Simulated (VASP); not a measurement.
# CsCl (P4/mmm) in VASP: notebook

CsCl is run at these levels: PBE; tasks: single point.

All numbers are computed with VASP 6.6.1; they aren't measurements. Logs are shortened: lines on timing, memory, paths and dates and some standing lists are left out, and cuts for length are marked.

## (1) The cell of the first run

The structure is tetragonal, space group P4/mmm (No. 123). Conventional cell: a = 3.917 Å, b = 3.917 Å, c = 4.020 Å, α = 90.00°, β = 90.00°, γ = 90.00°. Cs (site symmetry 4/mmm) has 8 Cl at 3.42 Å and 6 Cs at 3.92 to 4.02 Å within 4.5 Å. Within 4.5 Å of Cl (site symmetry 4/mmm) lie 8 Cs at 3.42 Å and 6 Cl at 3.92 to 4.02 Å.

## (2) Single point, PBE (strain -0.050 along x and y, -0.025 along z)

INCAR reads:

```
SYSTEM = CsCl
PREC = Accurate ; ENCUT = 520
EDIFF = 1E-6 ; ISMEAR = 0
SIGMA = 0.05 ; LREAL = .FALSE.
LASPH = .TRUE. ; NELM = 80
ALGO = Normal ; ISIF = 2
LWAVE = .FALSE. ; LCHARG = .FALSE.
GGA = PE ; NBANDS = 15
```

KPOINTS reads:

```
regular mesh
0
G
  6 6 6
  0 0 0
```

POSCAR reads:

```
CsCl
1.0
    3.9168500000      0.0000000000      0.0000000000
    0.0000000000      3.9168500000      0.0000000000
    0.0000000000      0.0000000000      4.0199250000
Cs Cl
1 1
Direct
    0.0000000000      0.0000000000      0.0000000000
    0.5000000000      0.5000000000      0.5000000000
```

Potentials or basis: VASP PAW PBE potentials, release 64 (Cs_sv, Cl).

Command:

```bash
> cat potpaw_PBE.64/Cs_sv/POTCAR potpaw_PBE.64/Cl/POTCAR > POTCAR
> mpirun -np 1 vasp_std > vasp.out
```

OUTCAR:

```text
SYSTEM = CsCl
   PREC = Accurate
   ENCUT = 520
   EDIFF = 1E-6
   ISMEAR = 0
   LREAL = .FALSE.
   LASPH = .TRUE.
   NELM = 80
   ISIF = 2
   GGA = PE

 ion  position               nearest neighbor table
   1  0.000  0.000  0.000-
   2  0.500  0.500  0.500-

  LATTYP: Found a simple tetragonal cell.
 ALAT       =     3.9168500000
 C/A-ratio  =     1.0263157895

  Lattice vectors:

 A1 = (   3.9168500000,   0.0000000000,   0.0000000000)
 A2 = (   0.0000000000,   3.9168500000,   0.0000000000)
 A3 = (   0.0000000000,   0.0000000000,   4.0199250000)

Analysis of symmetry for initial positions (statically):
=====================================================================
 Subroutine PRICEL returns:
 Original cell was already a primitive cell.

 Routine SETGRP: Setting up the symmetry group for a
 simple tetragonal supercell.

 Subroutine GETGRP returns: Found 16 space group operations
 (whereof 16 operations were pure point group operations)
 out of a pool of 16 trial point group operations.

The static configuration has the point symmetry D_4h.

Analysis of symmetry for dynamics (positions and initial velocities):
=====================================================================
 Subroutine PRICEL returns:
 Original cell was already a primitive cell.

 Routine SETGRP: Setting up the symmetry group for a
 simple tetragonal supercell.

 Subroutine GETGRP returns: Found 16 space group operations
 (whereof 16 operations were pure point group operations)
 out of a pool of 16 trial point group operations.

The dynamic configuration has the point symmetry D_4h.

 Subroutine INISYM returns: Found 16 space group operations
 (whereof 16 operations are pure point group operations),
 and found     1 'primitive' translations

----------------------------------------------------------------------------------------

                                     Primitive cell

  volume of cell :      61.6725

  direct lattice vectors                    reciprocal lattice vectors
     3.916850000  0.000000000  0.000000000     0.255307198  0.000000000  0.000000000
     0.000000000  3.916850000  0.000000000     0.000000000  0.255307198  0.000000000
     0.000000000  0.000000000  4.019925000     0.000000000  0.000000000  0.248760860

  length of vectors
     3.916850000  3.916850000  4.019925000     0.255307198  0.255307198  0.248760860

  position of ions in fractional coordinates (direct lattice)
     0.000000000  0.000000000  0.000000000
[... 83 lines left out ...]
   NFREE  =      0    steps in history (QN), initial steepest desc. (CG)
   ISIF   =      2    stress and relaxation
   ISYM   =      2    0-nonsym 1-usesym 2-fastsym
   POTIM  = 0.5000    time-step for ionic-motion
   TEBEG  =    0.0;   TEEND  =   0.0 temperature during run
   PSTRESS=    0.0 pullay stress
   NELECT =      16.0000    total number of electrons
   NUPDOWN=      -1.0000    fix difference up-down
   EMIN   =  10.00;   EMAX   =-10.00  energy-range for DOS
   EFERMI =   0.00;   METHOD = LEGACY
   ISMEAR =     0;   SIGMA  =   0.05  broadening in eV -4-tet -1-fermi 0-gaus
   EFERMI_NEDOS =   21; number of points for ismear=-14 and -15
   IALGO  =     38    algorithm
   IMIX   =      4    mixing-type and parameters
     AMIX     =   0.40;   BMIX     =  1.00
     AMIX_MAG =   1.60;   BMIX_MAG =  1.00
  volume/ion in A,a.u.               =      30.84       208.09
  Fermi-wavevector in a.u.,A,eV,Ry     =   1.044121  1.973103 14.832921  1.090189
  Thomas-Fermi vector in A             =   2.178860
   LORBIT       =      0    0 simple, 1 ext, 2 COOP (PROOUT), +10 PAW based schemes
   GGA     = PE    functional components
   LHFCALC =     F    Hartree Fock is set to
   AEXX    =    0.0000 exact exchange contribution
   IVDW    =     0    specifies the selected vdW correction
   LEPSILON=     F    determine dielectric tensor
   LRPA    =     F    only Hartree local field effects (RPA)
 non-spin polarized calculation
 Gauss-broadening in eV      SIGMA  =   0.05
  energy-cutoff  :      520.00
  volume of cell :       61.67
 maximum number of plane-waves:      1687
 NGX is ok and might be reduce to    30
   NGX = 15   NGY = 15   NGZ = 15

 number of electron      15.9999996 magnetization

 Free energy of the ion-electron system (eV)
  ---------------------------------------------------
  ext. energy  EPLUGINS =         0.00000000
  ---------------------------------------------------
  free energy    TOTEN  =        -6.38897366 eV

  energy without entropy =       -6.38897366  energy(sigma->0) =       -6.38897366

 E-fermi :   0.6689     XC(G=0):  -8.8584

 val. band max:        0.4646685348   @ k =   0.0000   0.0000   0.0000
 cond. band min:       5.6197847791   @ k =   0.0000   0.0000   0.0000
 fundamental gap:      5.1551162443
 Fermi energy:         0.6689338557

 k-point     1 :       0.0000    0.0000    0.0000
  band No.  band energies     occupation
      1     -18.8419      2.00000
      2     -11.9440      2.00000
      3      -5.2943      2.00000
      4      -5.1860      2.00000
      5      -5.1860      2.00000
      6       0.3870      2.00000
      7       0.4647      2.00000
      8       0.4647      2.00000
      9       5.6198      0.00000
     10       5.6880      0.00000
     11       6.3400      0.00000
     12      10.8096      0.00000
     13      10.8096      0.00000
     14      11.0786      0.00000
[... 401 lines left out ...]
      2     -11.9134      2.00000
      3      -6.2504      2.00000
      4      -5.9821      2.00000
      5      -4.8702      2.00000
      6      -0.2346      2.00000
      7      -0.0077      2.00000
      8       0.2660      2.00000
      9       6.7463      0.00000
     10       7.1047      0.00000
     11       8.9279      0.00000
     12       9.1379      0.00000
     13      10.6601      0.00000
     14      12.1786      0.00000
     15      13.5003      0.00000

 [... further k-points ...]
[... 5 lines left out ...]
  --------------------------------------------------------------------------------------
  -------------------------------------------------------------------------------------
  Total        1.8127159      1.8127159      1.5014192      0.0000000     -0.0000000      0.0000000
  in kB       47.0921473     47.0921473     39.0050393      0.0000000     -0.0000000      0.0000000
  external PRESSURE =      44.3964446 kB  Pullay stress =       0.0000000 kB

 VOLUME and BASIS-vectors are now :
 -----------------------------------------------------------------------------
  energy-cutoff  :      520.00
  volume of cell :       61.67
      direct lattice vectors                 reciprocal lattice vectors
     3.916850000  0.000000000  0.000000000     0.255307198  0.000000000  0.000000000
     0.000000000  3.916850000  0.000000000     0.000000000  0.255307198  0.000000000
     0.000000000  0.000000000  4.019925000     0.000000000  0.000000000  0.248760860

 POSITION                                       TOTAL-FORCE (eV/Angst)
 -----------------------------------------------------------------------------------
      0.00000      0.00000      0.00000         0.000000      0.000000      0.000000
      1.95843      1.95843      2.00996         0.000000      0.000000      0.000000
 -----------------------------------------------------------------------------------
    total drift:                                0.000000      0.000000     -0.000000

  FREE ENERGIE OF THE ION-ELECTRON SYSTEM (eV)
  ---------------------------------------------------
  free  energy   TOTEN  =        -6.3889736626 eV

  energy  without entropy=       -6.3889736626  energy(sigma->0) =       -6.38897366
```

Wall time 12 s (1 thread of Intel Xeon 6975P-C (Granite Rapids), shared host); peak memory 0.18 GiB.

What came out:

* Free energy: -6.3890 eV
* Pressure: 4.4 GPa
* Band gap on the k mesh: 5.16 eV, direct

Stress tensor (GPa, compression positive):
```
4.71 0.00 0.00
0.00 4.71 0.00
0.00 0.00 3.90
```

Caveat: the cell differs from its parent crystal (strain -0.050 along x and y, -0.025 along z); spin-orbit coupling is left out, which moves the levels of the heavy elements.

## (3) Single point, PBE (strain -0.025 along x and y, +0.000 along z)

INCAR reads:

```
SYSTEM = CsCl
PREC     = Accurate       ! precision mode
ENCUT    = 520            ! plane-wave cutoff, eV
EDIFF    = 1E-6           ! SCF threshold, eV
ISMEAR   = 0              ! smearing method
SIGMA    = 0.05           ! smearing width, eV
LREAL    = .FALSE.        ! projectors in reciprocal space
LASPH    = .TRUE.         ! aspherical terms in the spheres
NELM     = 80             ! most SCF steps
ALGO     = Normal         ! electronic algorithm
ISIF     = 2              ! what is computed and relaxed
LWAVE    = .FALSE.        ! write WAVECAR
LCHARG   = .FALSE.        ! write CHGCAR
GGA      = PE             ! functional
NBANDS   = 15             ! bands
```

KPOINTS is that of step 2.

POSCAR reads:

```
CsCl
1.0
    4.0199250000      0.0000000000      0.0000000000
    0.0000000000      4.0199250000      0.0000000000
    0.0000000000      0.0000000000      4.1230000000
Cs Cl
1 1
Direct
    0.0000000000      0.0000000000      0.0000000000
    0.5000000000      0.5000000000      0.5000000000
```

Potentials or basis: VASP PAW PBE potentials, release 64 (Cs_sv, Cl).

Command:

```bash
> cat potpaw_PBE.64/Cs_sv/POTCAR potpaw_PBE.64/Cl/POTCAR > POTCAR
> mpirun -np 1 vasp_std > vasp.out
```

Wall time 12 s (1 thread of Intel Xeon 6975P-C (Granite Rapids), shared host); peak memory 0.19 GiB.

The run converged. Its results:

```yaml
Free_energy: -6.4898 eV
Pressure: 2.2 GPa
Band_gap_on_the_k_mesh: 5.27 eV, direct
```

Stress tensor (GPa, compression positive):
```
2.40 0.00 0.00
0.00 2.40 0.00
0.00 0.00 1.65
```

Levels at points of the mesh, in eV from the valence-band top:
| k point | band 5 | band 6 | band 7 | band 8 | band 9 | band 10 | band 11 | band 12 |
| --- | --- | --- | --- | --- | --- | --- | --- | --- |
| (0.00, 0.00, 0.00) | -5.78 | -0.07 | 0.00 | 0.00 | 5.27 | 5.34 | 5.49 | 10.10 |
| (0.50, 0.00, 0.00) | -5.60 | -1.31 | -0.39 | -0.26 | 6.43 | 7.90 | 9.17 | 9.28 |
| (0.50, 0.50, 0.00) | -5.56 | -0.48 | -0.48 | -0.17 | 5.90 | 6.01 | 7.84 | 7.84 |
| (0.00, 0.00, 0.50) | -5.62 | -1.29 | -0.29 | -0.29 | 6.34 | 7.70 | 9.14 | 9.28 |
| (0.50, 0.00, 0.50) | -5.51 | -0.47 | -0.44 | -0.08 | 5.95 | 6.10 | 8.04 | 8.16 |
| (0.50, 0.50, 0.50) | -6.32 | -1.26 | -1.26 | -1.24 | 8.51 | 8.77 | 8.77 | 10.65 |

Caveat: the cell differs from its parent crystal (strain -0.025 along x and y, +0.000 along z); spin-orbit coupling is left out, which moves the levels of the heavy elements. A k mesh can miss the band edges.

## (4) Single point, PBE (strain -0.025 along x and y, +0.025 along z)

INCAR reads:

```
SYSTEM = CsCl
PREC = Accurate
ENCUT = 520
EDIFF = 1E-6
ISMEAR = 0
SIGMA = 0.05
LREAL = .False.
LASPH = .True.
NELM = 100
ALGO = Normal
ISIF = 2
LWAVE = .False.
LCHARG = .False.
GGA = PE
NBANDS = 15
```

KPOINTS reads:

```
Automatic mesh
0
Gamma
  6 6 6
  0 0 0
```

POSCAR: that of step 3 with these lines changed.

```diff
@@ -4,3 +4,3 @@
     0.0000000000      4.0199250000      0.0000000000
-    0.0000000000      0.0000000000      4.1230000000
+    0.0000000000      0.0000000000      4.2260750000
 Cs Cl
```

Command:

```bash
> cat potpaw_PBE.64/Cs_sv/POTCAR potpaw_PBE.64/Cl/POTCAR > POTCAR
> mpirun -np 1 vasp_std > vasp.out
```

Wall time 12 s (1 thread of Intel Xeon 6975P-C (Granite Rapids), shared host); peak memory 0.19 GiB.

It converged, with:

```yaml
Free_energy: -6.5018 eV
Pressure: 1.6 GPa
Band_gap_on_the_k_mesh: 5.17 eV, direct
```

Stress tensor (GPa, compression positive):
```
2.05 0.00 0.00
0.00 2.05 0.00
0.00 0.00 0.61
```

Levels at points of the mesh, in eV from the valence-band top:
```
           k point  band 6  band 7  band 8  band 9  band 10  band 11
(0.00, 0.00, 0.00)   -0.14    0.00    0.00    5.17     5.35     5.42
(0.50, 0.00, 0.00)   -1.29   -0.45   -0.21    6.41     7.82     8.99
(0.50, 0.50, 0.00)   -0.52   -0.52   -0.23    5.72     6.01     7.63
(0.00, 0.00, 0.50)   -1.26   -0.26   -0.26    6.24     7.41     8.90
(0.50, 0.00, 0.50)   -0.50   -0.44   -0.06    5.87     6.11     8.01
(0.50, 0.50, 0.50)   -1.22   -1.22   -1.19    8.19     8.69     8.69
```

Caveat: the cell differs from its parent crystal (strain -0.025 along x and y, +0.025 along z); spin-orbit coupling is left out, which moves the levels of the heavy elements. A k mesh can miss the band edges.

## (5) The runs side by side

```csv
cell,gap on the mesh (eV),pressure (GPa)
"a = 3.917, b = 3.917, c = 4.020 Å, 2 atoms",5.16,4.4
"a = 4.020, b = 4.020, c = 4.123 Å, 2 atoms",5.27,2.2
"a = 4.020, b = 4.020, c = 4.226 Å, 2 atoms",5.17,1.6
```

Alike in all rows: task single point; level PBE; potentials or basis VASP PAW PBE potentials, release 64 (Cs_sv, Cl); no spin polarisation; k mesh 6 × 6 × 6; cutoff (eV) 520; smearing gaussian 0.05 eV.

Caveats: spin-orbit coupling is left out, which moves the levels of the heavy elements.

Absolute energies hang on the potentials; compare differences alone.
